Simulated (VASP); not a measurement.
A run of VASP 6.6.1:

INCAR

```
PREC     = Accurate       # precision mode
ENCUT    = 500            # plane-wave cutoff, eV
EDIFF    = 1E-6           # SCF threshold, eV
ISMEAR   = 0              # smearing method
SIGMA    = 0.1            # smearing width, eV
LREAL    = F              # projectors in reciprocal space
LASPH    = T              # aspherical terms in the spheres
NELM     = 120            # most SCF steps
ALGO     = Normal         # electronic algorithm
ISIF     = 2              # what is computed and relaxed
LWAVE    = F              # write WAVECAR
LCHARG   = F              # write CHGCAR
GGA      = PE             # functional
NBANDS   = 12             # bands
GGA_COMPAT= F
```

The input KPOINTS:

```
Automatic mesh
0
Gamma
  17 17 17
```

The input POSCAR:

```
Nb
1.0
    0.0000000000      2.0985684221      2.0985684221
    2.0985684221      0.0000000000      2.0985684221
    2.0985684221      2.0985684221      0.0000000000
Nb
1
Direct
    0.0000000000      0.0000000000      0.0000000000
```

Potentials or basis: VASP PAW PBE potentials, release 64 (Nb_sv).

Command:

```console
$ cat potpaw_PBE.64/Nb_sv/POTCAR > POTCAR
$ mpirun -np 1 vasp_std > vasp.out
```

Hardware: 1 thread of Intel(R) Xeon(R) Processor (Emerald Rapids) (shared host).

**Question.** Estimate the wall time of this run.

**Answer.** It took 27 s on 1 thread of Intel(R) Xeon(R) Processor (Emerald Rapids), on a shared host, peak memory 0.16 GiB. Counts: scf iterations 12, k points 165.
